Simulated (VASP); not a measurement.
A run of VASP 6.6.1 is set up as follows.

File INCAR:

```
SYSTEM = Si23O47
PREC = Accurate
ENCUT = 520
EDIFF = 1E-6
ISMEAR = -1
SIGMA = 0.05
LREAL = Auto
LASPH = .True.
NELM = 80
ALGO = Normal
ISIF = 2
LWAVE = .False.
LCHARG = .False.
GGA = PS
ISYM = 0
NBANDS = 228
```

The input KPOINTS:

```
Automatic mesh
0
Gamma
  1 1 1
  0.25 0.25 0.25
```

POSCAR

```
Si23O47
1.0
    8.3886930000      0.0000000000      0.0000000000
    0.0000000000      8.3886930000      0.0000000000
    0.0000000000      0.0000000000      8.0356430000
Si O
23 47
Direct
    0.9896810000      0.0097130000      0.0188220000
    0.9994540000      0.0002530000      0.3333020000
    0.9900630000      0.0100760000      0.6477900000
    0.9988630000      0.4999390000      0.9990100000
    0.9999270000      0.4997280000      0.3332570000
    0.9986340000      0.4987850000      0.6675230000
    0.5009360000      0.0010570000      0.9990950000
    0.4999580000      0.9997830000      0.3333670000
    0.4997270000      0.0008250000      0.6676100000
    0.4995240000      0.4994100000      0.0151050000
    0.5003470000      0.5002730000      0.6514630000
    0.2524780000      0.2508640000      0.1706520000
    0.2528400000      0.2513970000      0.4949630000
    0.2496750000      0.2494170000      0.8332410000
    0.2534400000      0.7459630000      0.1656310000
    0.2537580000      0.7463330000      0.5010220000
    0.2718440000      0.7279560000      0.8333260000
    0.7410270000      0.2579130000      0.1673370000
    0.7417460000      0.2586740000      0.4992390000
    0.7339690000      0.2657080000      0.8332840000
    0.7483290000      0.7469180000      0.1716300000
    0.7488630000      0.7472710000      0.4959400000
    0.7503890000      0.7500700000      0.8333640000
    0.1527550000      0.1471950000      0.0002270000
    0.1473630000      0.1478860000      0.3330920000
    0.1529170000      0.1474230000      0.6661180000
    0.1442870000      0.6640990000      0.9904890000
    0.1502570000      0.6548320000      0.3330770000
    0.1454690000      0.6618280000      0.6749830000
    0.6593690000      0.1472840000      0.9943850000
    0.6501410000      0.1535840000      0.3331270000
    0.6581760000      0.1482180000      0.6713490000
    0.6545980000      0.6551540000      0.0007950000
    0.6586400000      0.6590680000      0.3342950000
    0.6550170000      0.6551130000      0.6659590000
    0.3446250000      0.3447670000      0.0006360000
    0.3405330000      0.3412160000      0.3323170000
    0.3446470000      0.3451280000      0.6658110000
    0.3379180000      0.8543570000      0.9916750000
    0.3448730000      0.8495080000      0.3335520000
    0.3356200000      0.8555400000      0.6761310000
    0.8514660000      0.3414470000      0.9952290000
    0.8460930000      0.3495540000      0.3334640000
    0.8523740000      0.3402890000      0.6721940000
    0.8523080000      0.8468530000      0.0004990000
    0.8517890000      0.8524030000      0.3335180000
    0.8525410000      0.8470150000      0.6663640000
    0.0953850000      0.4029000000      0.1645290000
    0.0958180000      0.4023910000      0.5015950000
    0.0988540000      0.4037530000      0.8335130000
    0.0955790000      0.9043220000      0.1653040000
    0.0954330000      0.9041770000      0.5012870000
    0.6032830000      0.3983720000      0.1543860000
    0.6014210000      0.3965860000      0.5122190000
    0.5933890000      0.4063070000      0.8332910000
    0.5972440000      0.9038410000      0.1650690000
    0.5967330000      0.9042790000      0.5020760000
    0.5959840000      0.9008380000      0.8330760000
    0.4029270000      0.0947950000      0.1653290000
    0.4025680000      0.0953680000      0.5010680000
    0.4054390000      0.1005240000      0.8334830000
    0.3939420000      0.6068400000      0.1499570000
    0.3927600000      0.6057400000      0.5165930000
    0.4095960000      0.5902860000      0.8332790000
    0.8971450000      0.1026370000      0.1725400000
    0.8970790000      0.1026010000      0.4940880000
    0.9305810000      0.0691300000      0.8332930000
    0.9043800000      0.5971410000      0.1655110000
    0.9049960000      0.5968490000      0.5013020000
    0.8992120000      0.5942760000      0.8331590000
```

Potentials or basis: VASP PAW PBE potentials, release 64 (Si, O).

Launch:

```sh
$ cat potpaw_PBE.64/Si/POTCAR potpaw_PBE.64/O/POTCAR > POTCAR
$ mpirun -np 1 vasp_std > vasp.out
```

Question: What does it give for the largest force?

Answer: 0.202 eV/Å.

Question: What does it give for the pressure?

Answer: 3.9 GPa.

Stress tensor (GPa, compression positive):
```
 4.02 -2.65  0.05
-2.65  4.01  0.06
 0.05  0.06  3.60
```

Caveat: the PAW data sets were made with another functional, which shifts forces and pressure a little.

Run time: the PBEsol single point behind this (70 atoms in its input) needed 21 min of wall time on one MPI rank of Intel Xeon Platinum 8259CL (Skylake/Cascade Lake). The host was shared with other jobs.
